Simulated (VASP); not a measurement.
# MgSe (F-43m) in VASP: a series of runs

Runs on MgSe. Level: PBEsol. Tasks: single point.

All numbers are computed with VASP 6.6.1; they aren't measurements. Logs are shortened: lines on timing, memory, paths and dates and some standing lists are left out, and cuts for length are marked.

### 1 The cell of the first run

The structure is cubic, space group F-43m (No. 216). Conventional cell: a = 5.937 Å, b = 5.937 Å, c = 5.937 Å, α = 90.00°, β = 90.00°, γ = 90.00°. Mg (site symmetry -43m) has 4 Se at 2.57 Å within 3.4 Å. Within 3.4 Å of Se (site symmetry -43m) lie 4 Mg at 2.57 Å.

### 2 Single point, PBEsol

Input file INCAR:

```
PREC = Accurate
ENCUT = 600
EDIFF = 1E-6
ISMEAR = 0
SIGMA = 0.01
LREAL = F
LASPH = T
NELM = 120
ALGO = Normal
ISIF = 2
LWAVE = F
LCHARG = F
GGA = PS
NBANDS = 11
GGA_COMPAT = F
```

Input file KPOINTS:

```
Automatic mesh
0
Gamma
  4 4 4
```

Input file POSCAR:

```
MgSe
1.0
    0.0000000000      2.9685313016      2.9685313016
    2.9685313016      0.0000000000      2.9685313016
    2.9685313016      2.9685313016      0.0000000000
Mg Se
1 1
Direct
    0.0000000000      0.0000000000      0.0000000000
    0.2500000000      0.2500000000      0.2500000000
```

Potentials or basis: VASP PAW PBE potentials, release 64 (Mg, Se).

Started as:

```console
cat potpaw_PBE.64/Mg/POTCAR potpaw_PBE.64/Se/POTCAR > POTCAR
mpirun -np 1 vasp_std > vasp.out
```

OUTCAR:

```text
PREC = Accurate
   ENCUT = 600
   EDIFF = 1E-6
   ISMEAR = 0
   LREAL = F
   LASPH = T
   NELM = 120
   ISIF = 2
   GGA = PS

 ion  position               nearest neighbor table
   1  0.000  0.000  0.000-   2 2.57   2 2.57   2 2.57   2 2.57
   2  0.250  0.250  0.250-   1 2.57   1 2.57   1 2.57   1 2.57

  LATTYP: Found a face centered cubic cell.
 ALAT       =     5.9370626032

  Lattice vectors:

 A1 = (   0.0000000000,   2.9685313016,   2.9685313016)
 A2 = (   2.9685313016,   0.0000000000,   2.9685313016)
 A3 = (   2.9685313016,   2.9685313016,   0.0000000000)

Analysis of symmetry for initial positions (statically):
=====================================================================
 Subroutine PRICEL returns:
 Original cell was already a primitive cell.

 Routine SETGRP: Setting up the symmetry group for a
 face centered cubic supercell.

 Subroutine GETGRP returns: Found 24 space group operations
 (whereof 24 operations were pure point group operations)
 out of a pool of 48 trial point group operations.

The static configuration has the point symmetry T_d .

Analysis of symmetry for dynamics (positions and initial velocities):
=====================================================================
 Subroutine PRICEL returns:
 Original cell was already a primitive cell.

 Routine SETGRP: Setting up the symmetry group for a
 face centered cubic supercell.

 Subroutine GETGRP returns: Found 24 space group operations
 (whereof 24 operations were pure point group operations)
 out of a pool of 48 trial point group operations.

The dynamic configuration has the point symmetry T_d .

 Subroutine INISYM returns: Found 24 space group operations
 (whereof 24 operations are pure point group operations),
 and found     1 'primitive' translations

----------------------------------------------------------------------------------------

                                     Primitive cell

  volume of cell :      52.3185

  direct lattice vectors                    reciprocal lattice vectors
     0.000000000  2.968531302  2.968531302    -0.168433461  0.168433461  0.168433461
     2.968531302  0.000000000  2.968531302     0.168433461 -0.168433461  0.168433461
     2.968531302  2.968531302  0.000000000     0.168433461  0.168433461 -0.168433461

  length of vectors
     4.198137227  4.198137227  4.198137227     0.291735311  0.291735311  0.291735311

  position of ions in fractional coordinates (direct lattice)
     0.000000000  0.000000000  0.000000000
     0.250000000  0.250000000  0.250000000

  ion indices of the primitive-cell ions
   primitive index   ion index
                 1           1
                 2           2

----------------------------------------------------------------------------------------

 KPOINTS: Automatic mesh

Automatic generation of k-mesh.
 Grid dimensions read from file:
 generate k-points for:    4    4    4

 Generating k-lattice:

  Cartesian coordinates                     Fractional coordinates (reciprocal lattice)
    -0.042108365  0.042108365  0.042108365     0.250000000  0.000000000  0.000000000
     0.042108365 -0.042108365  0.042108365     0.000000000  0.250000000  0.000000000
     0.042108365  0.042108365 -0.042108365     0.000000000  0.000000000  0.250000000

  Length of vectors
     0.072933828  0.072933828  0.072933828

  Shift w.r.t. Gamma in fractional coordinates (k-lattice)
     0.000000000  0.000000000  0.000000000

 Subroutine IBZKPT returns following result:
 ===========================================

 Found      8 irreducible k-points:

 Following reciprocal coordinates:
            Coordinates               Weight
  0.000000  0.000000  0.000000      1.000000
  0.250000  0.000000  0.000000      8.000000
  0.500000  0.000000  0.000000      4.000000
  0.250000  0.250000  0.000000      6.000000
  0.500000  0.250000  0.000000     24.000000
 -0.250000  0.250000  0.000000     12.000000
  0.500000  0.500000  0.000000      3.000000
 -0.250000  0.500000  0.250000      6.000000
   k-points           NKPTS =      8   k-points in BZ     NKDIM =      8   number of bands    NBANDS=     11
   number of dos      NEDOS =    301   number of ions     NIONS =      2
   total plane-waves  NPLWV =  46656
   dimension x,y,z NGX =    36 NGY =   36 NGZ =   36
   dimension x,y,z NGXF=    72 NGYF=   72 NGZF=   72
   ions per type =               1   1
   NGX,Y,Z   is equivalent  to a cutoff of  14.26, 14.26, 14.26 a.u.
   NGXF,Y,Z  is equivalent  to a cutoff of  28.51, 28.51, 28.51 a.u.
 SYSTEM =  unknown system
   PREC   = accura    normal or accurate (medium, high low for compatibility)
   ISTART =      0    job   : 0-new  1-cont  2-samecut
   ICHARG =      2    charge: 1-file 2-atom 10-const
   ISPIN  =      1    spin polarized calculation?
   LNONCOLLINEAR =      F non collinear calculations
   LSORBIT =      F    spin-orbit coupling
   LASPH  =      T    aspherical Exc in radial PAW
   ENCUT  =  600.0 eV  44.10 Ry    6.64 a.u.   8.38  8.38  8.38*2*pi/ulx,y,z
   NELM   =    120;   NELMIN=  2; NELMDL= -5     # of ELM steps
   EDIFF  = 0.1E-05   stopping-criterion for ELM
   LREAL  =      F    real-space projection
[... 7 lines left out ...]
   TEBEG  =    0.0;   TEEND  =   0.0 temperature during run
   PSTRESS=    0.0 pullay stress
   NELECT =       8.0000    total number of electrons
   NUPDOWN=      -1.0000    fix difference up-down
   EMIN   =  10.00;   EMAX   =-10.00  energy-range for DOS
   EFERMI =   0.00;   METHOD = LEGACY
   ISMEAR =     0;   SIGMA  =   0.01  broadening in eV -4-tet -1-fermi 0-gaus
   EFERMI_NEDOS =   21; number of points for ismear=-14 and -15
   IALGO  =     38    algorithm
   IMIX   =      4    mixing-type and parameters
     AMIX     =   0.40;   BMIX     =  1.00
     AMIX_MAG =   1.60;   BMIX_MAG =  1.00
  volume/ion in A,a.u.               =      26.16       176.53
  Fermi-wavevector in a.u.,A,eV,Ry     =   0.875427  1.654317 10.427126  0.766372
  Thomas-Fermi vector in A             =   1.995096
   LORBIT       =      0    0 simple, 1 ext, 2 COOP (PROOUT), +10 PAW based schemes
   GGA     = PS    functional components
   LHFCALC =     F    Hartree Fock is set to
   AEXX    =    0.0000 exact exchange contribution
   IVDW    =     0    specifies the selected vdW correction
   LEPSILON=     F    determine dielectric tensor
   LRPA    =     F    only Hartree local field effects (RPA)
 non-spin polarized calculation
 Gauss-broadening in eV      SIGMA  =   0.01
  energy-cutoff  :      600.00
  volume of cell :       52.32
 maximum number of plane-waves:      1807
 NGX is ok and might be reduce to    36
   NGX = 17   NGY = 17   NGZ = 17

 number of electron       8.0000000 magnetization

 Free energy of the ion-electron system (eV)
  ---------------------------------------------------
  ext. energy  EPLUGINS =         0.00000000
  ---------------------------------------------------
  free energy    TOTEN  =        -7.98259094 eV

  energy without entropy =       -7.98259094  energy(sigma->0) =       -7.98259094

 E-fermi :   0.6801     XC(G=0):  -8.3663

 val. band max:        0.6260541784   @ k =   0.0000   0.0000   0.0000
 cond. band min:       3.1405358523   @ k =   0.0000   0.0000   0.0000
 fundamental gap:      2.5144816738
 Fermi energy:         0.6801273310

 k-point     1 :       0.0000    0.0000    0.0000
  band No.  band energies     occupation
      1     -11.0112      2.00000
      2       0.6261      2.00000
      3       0.6261      2.00000
      4       0.6261      2.00000
      5       3.1405      0.00000
      6       7.6836      0.00000
      7       7.6836      0.00000
      8       7.6836      0.00000
      9      10.8745      0.00000
     10      10.8745      0.00000
     11      12.1854      0.00000

 k-point     2 :       0.2500    0.0000    0.0000
  band No.  band energies     occupation
      1     -10.7462      2.00000
      2      -1.3919      2.00000
      3       0.4275      2.00000
      4       0.4275      2.00000
      5       4.7070      0.00000
      6       7.7124      0.00000
      7       7.9355      0.00000
      8       7.9355      0.00000
      9      10.2883      0.00000
     10      10.2883      0.00000
     11      11.3399      0.00000

 k-point     3 :       0.5000    0.0000    0.0000
  band No.  band energies     occupation
      1     -10.4418      2.00000
      2      -2.6419      2.00000
      3       0.2548      2.00000
      4       0.2548      2.00000
      5       4.7609      0.00000
      6       7.4767      0.00000
      7       7.4767      0.00000
      8       8.6480      0.00000
      9      12.0834      0.00000
     10      13.3956      0.00000
     11      13.3956      0.00000

 k-point     4 :       0.2500    0.2500    0.0000
  band No.  band energies     occupation
      1     -10.6588      2.00000
      2      -1.3015      2.00000
      3      -0.0050      2.00000
      4      -0.0050      2.00000
      5       5.1048      0.00000
      6       6.2159      0.00000
      7       8.2817      0.00000
      8       9.2714      0.00000
      9       9.2714      0.00000
     10      11.8822      0.00000
     11      14.7311      0.00000

 k-point     5 :       0.5000    0.2500    0.0000
  band No.  band energies     occupation
      1     -10.3536      2.00000
      2      -2.1855      2.00000
      3      -0.8098      2.00000
      4      -0.1617      2.00000
      5       5.1238      0.00000
      6       6.9377      0.00000
      7       8.3087      0.00000
      8       9.1458      0.00000
      9      11.2804      0.00000
     10      13.2994      0.00000
     11      14.3108      0.00000

 k-point     6 :      -0.2500    0.2500    0.0000
  band No.  band energies     occupation
      1     -10.4545      2.00000
      2      -1.9663      2.00000
      3      -0.8865      2.00000
      4       0.2320      2.00000
      5       6.0723      0.00000
      6       6.8625      0.00000
      7       7.9341      0.00000
      8       8.5262      0.00000
      9       9.8270      0.00000
     10      12.4651      0.00000
     11      13.8617      0.00000

 k-point     7 :       0.5000    0.5000    0.0000
  band No.  band energies     occupation
      1     -10.2563      2.00000
      2      -2.3563      2.00000
      3      -0.5032      2.00000
      4      -0.5032      2.00000
      5       3.8991      0.00000
      6       5.4339      0.00000
      7      11.2610      0.00000
      8      11.8207      0.00000
      9      11.8207      0.00000
     10      14.2083      0.00000
     11      14.2083      0.00000

 k-point     8 :      -0.2500    0.5000    0.2500
  band No.  band energies     occupation
      1     -10.2501      2.00000
      2      -1.8819      2.00000
      3      -1.2989      2.00000
      4      -0.8100      2.00000
      5       5.6945      0.00000
      6       7.7522      0.00000
      7       8.0709      0.00000
      8       8.2174      0.00000
      9      12.0719      0.00000
     10      13.3607      0.00000
     11      14.1409      0.00000

------------------------ aborting loop because EDIFF is reached ----------------------------------------

  FORCE on cell =-STRESS in cart. coord.  units (eV):
  Direction    XX          YY          ZZ          XY          YZ          ZX
  --------------------------------------------------------------------------------------
  -------------------------------------------------------------------------------------
  Total        0.0376766      0.0376766      0.0376766      0.0000000      0.0000000      0.0000000
  in kB        1.1537927      1.1537927      1.1537927      0.0000000      0.0000000      0.0000000
  external PRESSURE =       1.1537927 kB  Pullay stress =       0.0000000 kB

 VOLUME and BASIS-vectors are now :
 -----------------------------------------------------------------------------
  energy-cutoff  :      600.00
  volume of cell :       52.32
      direct lattice vectors                 reciprocal lattice vectors
     0.000000000  2.968531302  2.968531302    -0.168433461  0.168433461  0.168433461
     2.968531302  0.000000000  2.968531302     0.168433461 -0.168433461  0.168433461
     2.968531302  2.968531302  0.000000000     0.168433461  0.168433461 -0.168433461

 POSITION                                       TOTAL-FORCE (eV/Angst)
 -----------------------------------------------------------------------------------
      0.00000      0.00000      0.00000         0.000000      0.000000      0.000000
      1.48427      1.48427      1.48427        -0.000000     -0.000000     -0.000000
 -----------------------------------------------------------------------------------
    total drift:                                0.000000      0.000000      0.000000

  FREE ENERGIE OF THE ION-ELECTRON SYSTEM (eV)
  ---------------------------------------------------
  free  energy   TOTEN  =        -7.9825909403 eV

  energy  without entropy=       -7.9825909403  energy(sigma->0) =       -7.98259094
```

Wall time 8.7 s (1 thread of Intel Xeon Platinum 8259CL at 2.50GHz (Skylake/Cascade Lake), shared host); peak memory 0.2 GiB.

Results:

```
Free energy            : -7.9826 eV
Pressure               : 0.1 GPa
Band gap on the k mesh : 2.51 eV
```

Levels at points of the mesh, in eV from the valence-band top:
| k point | band 1 | band 2 | band 3 | band 4 | band 5 | band 6 | band 7 | band 8 | band 9 |
| --- | --- | --- | --- | --- | --- | --- | --- | --- | --- |
| (0.00, 0.00, 0.00) | -11.64 | 0.00 | 0.00 | 0.00 | 2.51 | 7.06 | 7.06 | 7.06 | 10.25 |
| (0.50, 0.00, 0.00) | -11.07 | -3.27 | -0.37 | -0.37 | 4.13 | 6.85 | 6.85 | 8.02 | 11.46 |
| (0.50, 0.50, 0.00) | -10.88 | -2.98 | -1.13 | -1.13 | 3.27 | 4.81 | 10.63 | 11.19 | 11.19 |

Caveat: the k points lie up to 0.46 Å⁻¹ apart; the PAW data sets were made with another functional, which shifts forces and pressure a little.

### 3 Single point, PBEsol

Input file INCAR:

```
SYSTEM = MgSe
PREC = Accurate ; ENCUT = 600
EDIFF = 1E-6 ; ISMEAR = 0
SIGMA = 0.01 ; LREAL = .False.
LASPH = .True. ; NELM = 120
ALGO = Normal ; ISIF = 2
LWAVE = .False. ; LCHARG = .False.
GGA = PS ; NBANDS = 11
GGA_COMPAT = .False.
```

Input file KPOINTS:

```
regular mesh
0
Gamma
  4 4 4
  0 0 0
```

POSCAR is that of step 2.

Potentials or basis: VASP PAW PBE potentials, release 64 (Mg, Se).

Started as:

```console
cat potpaw_PBE.64/Mg/POTCAR potpaw_PBE.64/Se/POTCAR > POTCAR
mpirun -np 1 vasp_std > vasp.out
```

Run time: 8.6 s. Hardware: 1 thread of Intel Xeon Platinum 8259CL at 2.50GHz (Skylake/Cascade Lake), shared host; peak memory 0.2 GiB.

The run converged. Its results:

```yaml
Free_energy: -7.9826 eV
Pressure: 0.1 GPa
Band_gap_on_the_k_mesh: 2.51 eV
```

Levels at points of the mesh, in eV from the valence-band top:
```tsv
k point	band 1	band 2	band 3	band 4	band 5	band 6	band 7	band 8	band 9
(0.00, 0.00, 0.00)	-11.64	0.00	0.00	0.00	2.51	7.06	7.06	7.06	10.25
(0.50, 0.00, 0.00)	-11.07	-3.27	-0.37	-0.37	4.13	6.85	6.85	8.02	11.46
(0.50, 0.50, 0.00)	-10.88	-2.98	-1.13	-1.13	3.27	4.81	10.63	11.19	11.19
```

Caveat: the k points lie up to 0.46 Å⁻¹ apart; the PAW data sets were made with another functional, which shifts forces and pressure a little.
